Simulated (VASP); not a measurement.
Set up this calculation in VASP 6.6.1, as the native input.

* Task: single point
* Functional: PBE
* Dispersion: D3(BJ)
* Potentials or basis: VASP PAW PBE potentials, release 64 (O, H, C, N)
* Cutoff: 520 eV
* k mesh: 1 × 1 × 1
* Occupations: fermi-dirac, width 0.02 eV
* Spin: no spin polarisation
* Dipole correction: no
* Further INCAR settings: LREAL = Auto; ALGO = Normal; EDIFF = 1e-06; NBANDS = 72

The structure of H23C2NO10 lies in POSCAR:

```
H23C2NO10
1.0
    7.2873620000      0.0000000000      0.0000000000
    0.0000000000      7.2873620000      0.0000000000
    0.0000000000      0.0000000000      7.2873620000
O H C N
10 23 2 1
Direct
    0.0991442445      0.6804794382      0.7394857014
    0.3028942435      0.0196779026      0.7450295457
    0.0779706017      0.1032335158      0.4653810254
    0.0745537274      0.3345380674     -0.0255510842
    0.6722871733      0.0849278518      0.0966330477
    0.2616173040      0.9536647143      0.1635022385
    0.5279139420      0.5294782941      0.7227855567
    0.7657091826      0.7809410319      0.8788228168
    0.4402278904      0.3756640606      0.0285837317
    0.5938225657      0.9059519755      0.4724480546
    0.1776088521      0.7830268347      0.7435612503
    0.0908559229      0.6638204607      0.5992703532
    0.2352977662      0.0538466457      0.6291302669
    0.4238021934      0.0166589776      0.6744004209
    0.0393283605      0.2303577069      0.4468832480
    0.1624593371      0.0764611392      0.3590050830
    0.0309714270      0.4377990280     -0.0857374726
    0.0845436250      0.2492808783     -0.1252991137
    0.6984694873     -0.0221753770      0.0022916386
    0.7833287272      0.1581642301      0.1093674227
    0.3187984898      0.9944339255      0.0530095801
    0.2084430553      0.8395767906      0.1420953151
    0.4606468020      0.5069324126      0.8430073873
    0.4293185929      0.6042790244      0.6577277210
    0.8978832121      0.7510262287      0.8196107178
    0.6737143016      0.7056188508      0.7980391258
    0.5149325641      0.2557304001      0.0592807109
    0.2995185363      0.3478762274      0.0147652882
    0.5569779572      0.9424123572      0.3448710247
    0.7113548085      0.9658227490      0.4841258057
    0.7143600112      0.3970709840      0.2018014200
    0.6205949423      0.5860282500      0.3288295545
    0.7404325461      0.6148040951      0.1032472382
    0.7280961204      0.5407992632      0.2382892465
    0.9039622294      0.5488680266      0.3348536823
    1.0550594303      0.5405797050      0.3874515909
```

One way to write it, as run:

INCAR

```
PREC     = Accurate       # precision mode
ENCUT    = 520            # plane-wave cutoff, eV
EDIFF    = 1E-6           # SCF threshold, eV
ISMEAR   = -1             # smearing method
SIGMA    = 0.02           # smearing width, eV
LREAL    = Auto         
LASPH    = T              # aspherical terms in the spheres
NELM     = 120            # most SCF steps
ALGO     = Normal         # electronic algorithm
ISIF     = 2              # what is computed and relaxed
LWAVE    = F              # write WAVECAR
LCHARG   = T              # write CHGCAR
GGA      = PE             # functional
IVDW     = 12             # dispersion correction
LELF     = T              # ELF
LVHAR    = T            
NBANDS   = 72             # bands
GGA_COMPAT= F
```

KPOINTS

```
Automatic mesh
0
Gamma
  1 1 1
```

Potentials or basis: VASP PAW PBE potentials, release 64 (O, H, C, N).

The run is started by

```sh
$ cat potpaw_PBE.64/O/POTCAR potpaw_PBE.64/H/POTCAR potpaw_PBE.64/C/POTCAR potpaw_PBE.64/N/POTCAR > POTCAR
$ mpirun -np 1 vasp_gam > vasp.out
```

Results of the run:

```
Pressure                   : -1.4 GPa
Largest force              : 3.063 eV/Å
Band gap on the k mesh     : 4.04 eV
Dispersion energy per atom : -0.035 eV
```

Caveat: the k points lie up to 0.86 Å⁻¹ apart.

Run time: 91 s on 1 thread of Intel Xeon 8481C, with other jobs on the host, peak memory 0.38 GiB.
